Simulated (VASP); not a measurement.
# YbSb3 (Fm-3m) in VASP: relaxation of cell and atoms with PBE

Aim: the relaxation of cell and atoms of YbSb3 with PBE.

Program: VASP 6.6.1. These are calculated values, not measurements. Logs are shortened: lines on timing, memory, paths and dates and some standing lists are left out, and cuts for length are marked.

## Step 1: The cell of the first run

Symmetry: Fm-3m, No. 225, cubic system. Conventional cell: a = 7.904 Å, b = 7.904 Å, c = 7.904 Å, α = 90.00°, β = 90.00°, γ = 90.00°. Yb (site symmetry m-3m) has 14 Sb at 3.42 to 3.95 Å within 4.5 Å. Within 4.5 Å of Sb (site symmetry -43m) lie 4 Yb at 3.42 Å and 10 Sb at 3.42 to 3.95 Å. Sb (site symmetry m-3m) has 8 Sb at 3.42 Å and 6 Yb at 3.95 Å within 4.5 Å.

The cell was generated, and may not be a known phase.

## Step 2: Relaxation of cell and atoms, PBE

INCAR

```
SYSTEM = YbSb3
ALGO = All
EDIFF = 1E-7
EDIFFG = -0.04
ENCUT = 690
GGA = PE
GGA_COMPAT = .False.
IBRION = 2
ISEARCH = 1
ISIF = 3
ISMEAR = 0
KPAR = 4
LASPH = .True.
LCHARG = .False.
LMAXMIX = 6
LREAL = .False.
LWAVE = .False.
NELM = 300
NELMIN = 4
NSW = 90
PREC = Accurate
SIGMA = 0.1
```

KPOINTS

```
k-points
0
Gamma
  4 4 4
  0 0 0
```

POSCAR

```
YbSb3
1.0
    0.0000000000      3.9520081800      3.9520081800
    3.9520081800      0.0000000000      3.9520081800
    3.9520081800      3.9520081800      0.0000000000
Yb Sb
1 3
Direct
    0.5000000000      0.5000000000      0.5000000000
    0.2500000000      0.2500000000      0.2500000000
    0.7500000000      0.7500000000      0.7500000000
    0.0000000000      0.0000000000      0.0000000000
```

Potentials or basis: VASP PAW PBE potentials, release 64 (Yb, Sb).

Launch:

```bash
$ cat potpaw_PBE.64/Yb/POTCAR potpaw_PBE.64/Sb/POTCAR > POTCAR
$ mpirun -np 4 vasp_std > vasp.out
```

OUTCAR:

```text
SYSTEM = YbSb3
   EDIFF = 1E-7
   EDIFFG = -0.04
   ENCUT = 690
   GGA = PE
   IBRION = 2
   ISIF = 3
   ISMEAR = 0
   LASPH = .True.
   LREAL = .False.
   NELM = 300
   NELMIN = 4
   NSW = 90
   PREC = Accurate

 ion  position               nearest neighbor table
   1  0.500  0.500  0.500-   2 3.42   2 3.42   2 3.42   2 3.42   3 3.42   3 3.42   3 3.42   3 3.42

   2  0.250  0.250  0.250-   4 3.42   4 3.42   4 3.42   1 3.42   4 3.42   1 3.42   1 3.42   1 3.42

   3  0.750  0.750  0.750-   1 3.42   1 3.42   1 3.42   1 3.42   4 3.42   4 3.42   4 3.42   4 3.42

   4  0.000  0.000  0.000-   3 3.42   3 3.42   3 3.42   2 3.42   3 3.42   2 3.42   2 3.42   2 3.42

  LATTYP: Found a face centered cubic cell.
 ALAT       =     7.9040163600

  Lattice vectors:

 A1 = (   0.0000000000,   3.9520081800,   3.9520081800)
 A2 = (   3.9520081800,   0.0000000000,   3.9520081800)
 A3 = (   3.9520081800,   3.9520081800,   0.0000000000)

Analysis of symmetry for initial positions (statically):
=====================================================================
 Subroutine PRICEL returns:
 Original cell was already a primitive cell.

 Routine SETGRP: Setting up the symmetry group for a
 face centered cubic supercell.

 Subroutine GETGRP returns: Found 48 space group operations
 (whereof 48 operations were pure point group operations)
 out of a pool of 48 trial point group operations.

The static configuration has the point symmetry O_h .

Analysis of symmetry for dynamics (positions and initial velocities):
=====================================================================
 Subroutine PRICEL returns:
 Original cell was already a primitive cell.

 Routine SETGRP: Setting up the symmetry group for a
 face centered cubic supercell.

 Subroutine GETGRP returns: Found 48 space group operations
 (whereof 48 operations were pure point group operations)
 out of a pool of 48 trial point group operations.

The dynamic configuration has the point symmetry O_h .

 Subroutine INISYM returns: Found 48 space group operations
 (whereof 48 operations are pure point group operations),
 and found     1 'primitive' translations

----------------------------------------------------------------------------------------

                                     Primitive cell

  volume of cell :     123.4478

  direct lattice vectors                    reciprocal lattice vectors
     0.000000000  3.952008180  3.952008180    -0.126517957  0.126517957  0.126517957
     3.952008180  0.000000000  3.952008180     0.126517957 -0.126517957  0.126517957
     3.952008180  3.952008180  0.000000000     0.126517957  0.126517957 -0.126517957

  length of vectors
     5.588983567  5.588983567  5.588983567     0.219135529  0.219135529  0.219135529

  position of ions in fractional coordinates (direct lattice)
     0.500000000  0.500000000  0.500000000
     0.250000000  0.250000000  0.250000000
     0.750000000  0.750000000  0.750000000
     0.000000000  0.000000000  0.000000000

  ion indices of the primitive-cell ions
   primitive index   ion index
                 1           1
                 2           2
                 3           3
                 4           4

----------------------------------------------------------------------------------------

 KPOINTS: k-points

Automatic generation of k-mesh.
 Grid dimensions read from file:
 generate k-points for:    4    4    4

 Generating k-lattice:

  Cartesian coordinates                     Fractional coordinates (reciprocal lattice)
    -0.031629489  0.031629489  0.031629489     0.250000000  0.000000000  0.000000000
     0.031629489 -0.031629489  0.031629489     0.000000000  0.250000000  0.000000000
     0.031629489  0.031629489 -0.031629489     0.000000000  0.000000000  0.250000000

  Length of vectors
     0.054783882  0.054783882  0.054783882

  Shift w.r.t. Gamma in fractional coordinates (k-lattice)
     0.000000000  0.000000000  0.000000000

 Subroutine IBZKPT returns following result:
 ===========================================

 Found      8 irreducible k-points:

 Following reciprocal coordinates:
            Coordinates               Weight
  0.000000  0.000000  0.000000      1.000000
  0.250000  0.000000  0.000000      8.000000
  0.500000  0.000000  0.000000      4.000000
  0.250000  0.250000  0.000000      6.000000
  0.500000  0.250000  0.000000     24.000000
 -0.250000  0.250000  0.000000     12.000000
  0.500000  0.500000  0.000000      3.000000
 -0.250000  0.500000  0.250000      6.000000
   k-points           NKPTS =      8   k-points in BZ     NKDIM =      8   number of bands    NBANDS=     23
   number of dos      NEDOS =    301   number of ions     NIONS =      4
   total plane-waves  NPLWV = 110592
   dimension x,y,z NGX =    48 NGY =   48 NGZ =   48
   dimension x,y,z NGXF=    96 NGYF=   96 NGZF=   96
   ions per type =               1   3
   NGX,Y,Z   is equivalent  to a cutoff of  14.28, 14.28, 14.28 a.u.
   NGXF,Y,Z  is equivalent  to a cutoff of  28.56, 28.56, 28.56 a.u.
 SYSTEM =  YbSb3
   PREC   = accura    normal or accurate (medium, high low for compatibility)
   ISTART =      0    job   : 0-new  1-cont  2-samecut
   ICHARG =      2    charge: 1-file 2-atom 10-const
   ISPIN  =      1    spin polarized calculation?
   LNONCOLLINEAR =      F non collinear calculations
   LSORBIT =      F    spin-orbit coupling
   LASPH  =      T    aspherical Exc in radial PAW
   ENCUT  =  690.0 eV  50.71 Ry    7.12 a.u.  11.97 11.97 11.97*2*pi/ulx,y,z
   NELM   =    300;   NELMIN=  4; NELMDL= -5     # of ELM steps
   EDIFF  = 0.1E-06   stopping-criterion for ELM
   LREAL  =      F    real-space projection
   EDIFFG = -.4E-01   stopping-criterion for IOM
   NSW    =     90    number of steps for IOM
   IBRION =      2    ionic relax: 0-MD 1-quasi-New 2-CG
   NFREE  =      1    steps in history (QN), initial steepest desc. (CG)
   ISIF   =      3    stress and relaxation
   ISYM   =      2    0-nonsym 1-usesym 2-fastsym
   POTIM  = 0.5000    time-step for ionic-motion
   TEBEG  =    0.0;   TEEND  =   0.0 temperature during run
   PSTRESS=    0.0 pullay stress
   NELECT =      39.0000    total number of electrons
   NUPDOWN=      -1.0000    fix difference up-down
   EMIN   =  10.00;   EMAX   =-10.00  energy-range for DOS
   EFERMI =   0.00;   METHOD = LEGACY
   ISMEAR =     0;   SIGMA  =   0.10  broadening in eV -4-tet -1-fermi 0-gaus
   EFERMI_NEDOS =   21; number of points for ismear=-14 and -15
   IALGO  =     58    algorithm
   IMIX   =      4    mixing-type and parameters
     AMIX     =   0.40;   BMIX     =  1.00
     AMIX_MAG =   1.60;   BMIX_MAG =  1.00
  volume/ion in A,a.u.               =      30.86       208.27
  Fermi-wavevector in a.u.,A,eV,Ry     =   1.114984  2.107014 16.914610  1.243189
  Thomas-Fermi vector in A             =   2.251584
   LORBIT       =      0    0 simple, 1 ext, 2 COOP (PROOUT), +10 PAW based schemes
   GGA     = PE    functional components
   LHFCALC =     F    Hartree Fock is set to
   AEXX    =    0.0000 exact exchange contribution
   IVDW    =     0    specifies the selected vdW correction
   LEPSILON=     F    determine dielectric tensor
   LRPA    =     F    only Hartree local field effects (RPA)
 conjugate gradient relaxation of ions
 non-spin polarized calculation
 Gauss-broadening in eV      SIGMA  =   0.10
  energy-cutoff  :      690.00
  volume of cell :      123.45
 maximum number of plane-waves:      5104
   NGX = 23   NGY = 23   NGZ = 23

--------------------------------------- Ionic step        1  -------------------------------------------

 number of electron      38.9999997 magnetization

 Free energy of the ion-electron system (eV)
  ---------------------------------------------------
  ext. energy  EPLUGINS =         0.00000000
  ---------------------------------------------------
  free energy    TOTEN  =       -16.66931469 eV

  energy without entropy =      -16.64554934  energy(sigma->0) =      -16.65743201

 E-fermi :   5.6247     XC(G=0):  -9.7332

 val. band max:        5.5645712796   @ k =   0.5000   0.2500   0.0000
 cond. band min:       5.7855553870   @ k =   0.5000   0.5000   0.0000
 fundamental gap:      0.2209841074
 Fermi energy:         5.6247116895

 k-point     1 :       0.0000    0.0000    0.0000
  band No.  band energies     occupation
      1     -46.1131      2.00000
      2     -18.4559      2.00000
      3     -18.4559      2.00000
      4     -18.4559      2.00000
      5      -5.6555      2.00000
      6      -2.0979      2.00000
[... 15 lines left out ...]
     22       6.5270      0.00000
     23       6.5269      0.00000
[... 240 lines left out ...]
 POSITION                                       TOTAL-FORCE (eV/Angst)
 -----------------------------------------------------------------------------------
      3.79839      3.79839      3.79839         0.000000      0.000000      0.000000
      1.89919      1.89919      1.89919        -0.000000     -0.000000     -0.000000
      5.69758      5.69758      5.69758        -0.000000      0.000000     -0.000000
      3.79839      3.79839      7.59678         0.000000      0.000000      0.000000
 -----------------------------------------------------------------------------------
    total drift:                               -0.000000     -0.000000     -0.000000

  FREE ENERGIE OF THE ION-ELECTRON SYSTEM (eV)
  ---------------------------------------------------
  free  energy   TOTEN  =       -16.8264247115 eV

  energy  without entropy=      -16.8028125696  energy(sigma->0) =      -16.81461864

--------------------------------------- Ionic step        3  -------------------------------------------

 number of electron      38.9999999 magnetization

 Free energy of the ion-electron system (eV)
  ---------------------------------------------------
  ext. energy  EPLUGINS =         0.00000000
  ---------------------------------------------------
  free energy    TOTEN  =       -16.83455271 eV

  energy without entropy =      -16.81114371  energy(sigma->0) =      -16.82284821

 E-fermi :   6.6103     XC(G=0): -10.1706

 val. band max:        6.5533325945   @ k =   0.5000   0.2500   0.0000
 cond. band min:       6.7481287514   @ k =   0.5000   0.5000   0.0000
 fundamental gap:      0.1947961569
 Fermi energy:         6.6103499977

 k-point     1 :       0.0000    0.0000    0.0000
  band No.  band energies     occupation
      1     -45.0494      2.00000
      2     -17.3988      2.00000
      3     -17.3988      2.00000
      4     -17.3988      2.00000
      5      -5.2715      2.00000
      6      -1.0730      2.00000
[... 15 lines left out ...]
     22       7.6309      0.00000
     23       7.6314      0.00000
[... 202 lines left out ...]
 POSITION                                       TOTAL-FORCE (eV/Angst)
 -----------------------------------------------------------------------------------
      3.82467      3.82467      3.82467        -0.000000      0.000000     -0.000000
      1.91233      1.91233      1.91233        -0.000000     -0.000000     -0.000000
      5.73700      5.73700      5.73700         0.000000      0.000000      0.000000
      0.00000      0.00000      0.00000        -0.000000      0.000000     -0.000000
 -----------------------------------------------------------------------------------
    total drift:                               -0.000000     -0.000000     -0.000000

  FREE ENERGIE OF THE ION-ELECTRON SYSTEM (eV)
  ---------------------------------------------------
  free  energy   TOTEN  =       -16.8345527060 eV

  energy  without entropy=      -16.8111442053  energy(sigma->0) =      -16.82284846

 reached required accuracy - stopping structural energy minimisation
```

Wall time 11 min (4 MPI ranks of Intel Xeon Platinum 8259CL at 2.50GHz (Skylake/Cascade Lake), shared host); peak memory 0.37 GiB.

Results:

* Free energy: -16.8346 eV
* Relaxed volume: 27.97 Å³/atom
* Relaxed cell: a = 5.409 Å, b = 5.409 Å, c = 5.409 Å, α = 60.00°, β = 60.00°, γ = 60.00°
* Space group after relaxing (to 0.1 Å): Fm-3m (No. 225)
* Energy gained by relaxing: 41.3 meV/atom
* Ionic steps: 3
* Pressure after relaxing: 0.0 GPa
* Band gap on the k mesh: zero (an odd number of electrons rules out a gap without spin polarisation)

The path:
| step | energy change (eV) | largest force (eV/Å) | pressure (GPa) | volume (Å³) |
| --- | --- | --- | --- | --- |
| 1 | 0.0000 | 0.0000 | -4.18 | 123.45 |
| 2 | -0.1571 | 0.0000 | 1.18 | 109.60 |
| 3 | -0.1652 | 0.0000 | 0.00 | 111.90 |

Final structure:
```
CELL_PARAMETERS angstrom
0.00000 3.82467 3.82467
3.82467 0.00000 3.82467
3.82467 3.82467 0.00000
ATOMIC_POSITIONS crystal
Yb 0.50000 0.50000 0.50000
Sb 0.25000 0.25000 0.25000
Sb 0.75000 0.75000 0.75000
Sb 0.00000 0.00000 0.00000
```

Caveat: spin-orbit coupling is left out, which moves the levels of the heavy elements; an odd number of electrons without spin polarisation forces a metal; a magnetic or distorted state may lie lower.

The gap in the log of VASP goes by the Fermi energy; the results here count the filled bands.